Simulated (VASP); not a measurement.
Here is a VASP 6.6.1 calculation.

File INCAR:

```
SYSTEM = Cr
PREC = Accurate ; ENCUT = 520
EDIFF = 1E-6 ; ISMEAR = 0
SIGMA = 0.1 ; LREAL = .FALSE.
LASPH = .TRUE. ; NELM = 60
ALGO = Fast ; ISIF = 2
LWAVE = .FALSE. ; LCHARG = .FALSE.
GGA = PE ; NBANDS = 12
```

KPOINTS

```
regular mesh
0
G
  24 24 24
  0 0 0
```

Contents of POSCAR:

```
Cr
1.0
    2.3395195745      0.0000000000      0.0000000000
    0.0000000000      2.3395195745      0.0000000000
    0.0000000000      0.0000000000      2.3395195745
Cr
1
Direct
    0.0000000000      0.0000000000      0.0000000000
```

Potentials or basis: VASP PAW PBE potentials, release 64 (Cr_pv).

Command:

```console
$ cat potpaw_PBE.64/Cr_pv/POTCAR > POTCAR
$ mpirun -np 1 vasp_std > vasp.out
```

(1) What does it give for the band gap on the k mesh?

(2) Predict the pressure.

Answers

(1) zero (bands 6 and 7 overlap by 1.75 eV).

(2) 0.0 GPa.

Caveat: the run has no spin polarisation.

Run time: the PBE single point behind this took 75 s on one MPI rank of Intel Xeon 8259CL. The host was shared with other jobs, which can slow a run.
